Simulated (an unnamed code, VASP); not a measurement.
**Two plane-wave programs on In5PtCl**

The input INCAR:

```
SYSTEM = In5PtCl
PREC = Accurate
ENCUT = 520
EDIFF = 1E-6
ISMEAR = 0
SIGMA = 0.1
LREAL = .False.
LASPH = .True.
NELM = 80
ALGO = Normal
ISIF = 2
LWAVE = .False.
LCHARG = .False.
GGA = PE
NBANDS = 50
```

File KPOINTS:

```
regular mesh
0
Gamma
  4 4 2
  0 0 0
```

File POSCAR:

```
In5PtCl
1.0
    4.4768437500      0.0000000000      0.0000000000
    0.0000000000      4.4768437500      0.0000000000
    0.0000000000      0.0000000000      7.8629117100
In Pt Cl
5 1 1
Direct
    0.5000000000      0.0000000000      0.7261999800
    0.0000000000      0.5000000000      0.7261999800
    0.5000000000      0.0000000000      0.2738000200
    0.0000000000      0.5000000000      0.2738000200
    0.0000000000      0.0000000000      0.0000000000
    0.5000000000      0.5000000000      0.0000000000
    0.0000000000      0.0000000000      0.5000000000
```

Input for the unnamed code:

```yaml
crystal:
  lattice:
    - [4.47684375, 0.0, 0.0]
    - [0.0, 4.47684375, 0.0]
    - [0.0, 0.0, 7.86291171]
  atoms:
    - { symbol: In, position: [0.5, 0.0, 0.72619998] }
    - { symbol: In, position: [0.0, 0.5, 0.72619998] }
    - { symbol: In, position: [0.5, 0.0, 0.27380002] }
    - { symbol: In, position: [0.0, 0.5, 0.27380002] }
    - { symbol: In, position: [0.0, 0.0, 0.0] }
    - { symbol: Pt, position: [0.5, 0.5, 0.0] }
    - { symbol: Cl, position: [0.0, 0.0, 0.5] }
basis:
  ecutwfc: 420
kpoints:
  mp_grid: { grid: [4, 4, 2] }
hamiltonian:
  xc: pbe
scf:
  occupations: { method: gaussian, width: 0.1 }
  lower_state_search: "off"
output:
  forces: true
  stress: true
  eigenvalues: true
```

Change from the starting cell: species swapped into the ZnPd5Se type (P4/mmm, No. 123).

Alike in both runs: task single point; functional PBE; k mesh 4 × 4 × 2; occupations gaussian, width 0.1 eV; no spin polarisation.

|  | VASP | unnamed code |
| --- | --- | --- |
| version | VASP 6.6.1 | unnamed code |
| potentials or method | VASP PAW PBE potentials, release 64 (In_d, Pt, Cl) | scalar-relativistic, plane waves, PAW |
| plane-wave cutoff (eV) | 520 | 420 |
| valence electrons in the cell | 82 | 90 |

The unnamed code gave:

| Property | Result |
| --- | --- |
| gap on the k mesh at the Fermi level (eV) | none |
| pressure (GPa) | 8.4 |
| traceless stress, the component that is largest in VASP (GPa) | 1.09 |
| rms of the force components (eV/Å) | 0.470 |

**Question.** What did VASP give for the same quantities?

**Answer.** gap on the k mesh at the Fermi level (eV): none; pressure (GPa): 8.4; traceless stress, the component that is largest in VASP (GPa): 1.09; rms of the force components (eV/Å): 0.473.

Atom by atom the forces differ by 0.002 eV/Å (rms over components). A gap of «none» marks a metal or a gap that the smearing closes. VASP's potentials hold 82 valence electrons a cell and the unnamed code's 90, so a difference there can come from the potentials and not from the codes.

The k mesh is coarse, so the values compare programs but aren't converged. Spin-orbit coupling is off throughout.

Time and hardware:

- unnamed code: 4.8 s of wall time on 1 thread of an Intel Xeon Platinum 8488C (Sapphire Rapids), started by `dft run input.yaml --threads 1 --pin off --max-ram 2560MiB --backend cpu --events-out ev --progress --plain --runs-dir out`.

Each run was timed once on a shared host, so it is rough. A time includes anything else that the run computed. The unnamed code was a development build.
